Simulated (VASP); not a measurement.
Input of a VASP 6.6.1 run:

File POSCAR:

```
W
1.0
    3.1686210655      0.0000000000      0.0000000000
    0.0000000000      3.1686210655      0.0000000000
    0.0000000000      0.0000000000     22.3372000000
W
5
Direct
    0.0000000000      0.0000000000      0.3650615703
    0.5000000000      0.5000000000      0.4280451031
    0.0000000000      0.0000000000      0.4999999963
    0.5000000000      0.5000000000      0.5719548985
    0.0000000000      0.0000000000      0.6349384318
```

INCAR.step1

```
SYSTEM = W
PREC     = Accurate       ! precision mode
ENCUT    = 440            ! plane-wave cutoff, eV
ISMEAR   = -1             ! smearing method
SIGMA    = 0.08           ! smearing width, eV
LREAL    = .False.        ! projectors in reciprocal space
LASPH    = .True.         ! aspherical terms in the spheres
NELM     = 120            ! most SCF steps
NBANDS   = 43             ! bands
GGA      = PE             ! functional
ALGO     = Normal         ! electronic algorithm
EDIFF    = 1E-5           ! SCF threshold, eV
LWAVE    = .True.         ! write WAVECAR
LCHARG   = .False.        ! write CHGCAR
GGA_COMPAT= .False.      
NELMDL   = -8
```

The input INCAR.step2:

```
SYSTEM = W
PREC     = Accurate       ! precision mode
ENCUT    = 440            ! plane-wave cutoff, eV
EDIFF    = 1E-6           ! SCF threshold, eV
ISMEAR   = -1             ! smearing method
SIGMA    = 0.08           ! smearing width, eV
LREAL    = .False.        ! projectors in reciprocal space
LASPH    = .True.         ! aspherical terms in the spheres
NELM     = 120            ! most SCF steps
ALGO     = Normal         ! electronic algorithm
ISIF     = 2              ! what is computed and relaxed
LWAVE    = .False.        ! write WAVECAR
LCHARG   = .False.        ! write CHGCAR
METAGGA  = R2SCAN         ! meta-GGA
LMIXTAU  = .True.       
NBANDS   = 43             ! bands
ISTART   = 1            
GGA_COMPAT= .False.
```

File KPOINTS:

```
Automatic mesh
0
Gamma
  10 10 1
  0 0 0
```

Potentials or basis: VASP PAW PBE potentials, release 64 (W_sv).

Launch:

```console
$ cat potpaw_PBE.64/W_sv/POTCAR > POTCAR
$ cp INCAR.step1 INCAR
$ mpirun -np 1 vasp_std > vasp.out
$ cp INCAR.step2 INCAR
$ mpirun -np 1 vasp_std > vasp.out
```

**Question.** Predict the band gap on the k mesh.

**Answer.** Zero (bands 35 and 36 overlap by 1.99 eV).

**Question.** Estimate the largest force.

**Answer.** 0.079 eV/Å.

Forces on the atoms (eV/Å):
```
W    0.000  0.000 -0.079
W    0.000  0.000  0.000
W    0.000  0.000  0.000
W    0.000  0.000  0.000
W    0.000  0.000  0.079
```

Caveat: there is no dipole correction, which matters where the two faces differ; the PAW data sets were made with another functional, which shifts forces and pressure a little; spin-orbit coupling is left out, which moves the levels of the heavy elements.

The r2SCAN single point behind this (5 atoms in its input) took 26 min of wall time on one MPI rank of virtual AMD Turin. The host was shared, so the time is rough.
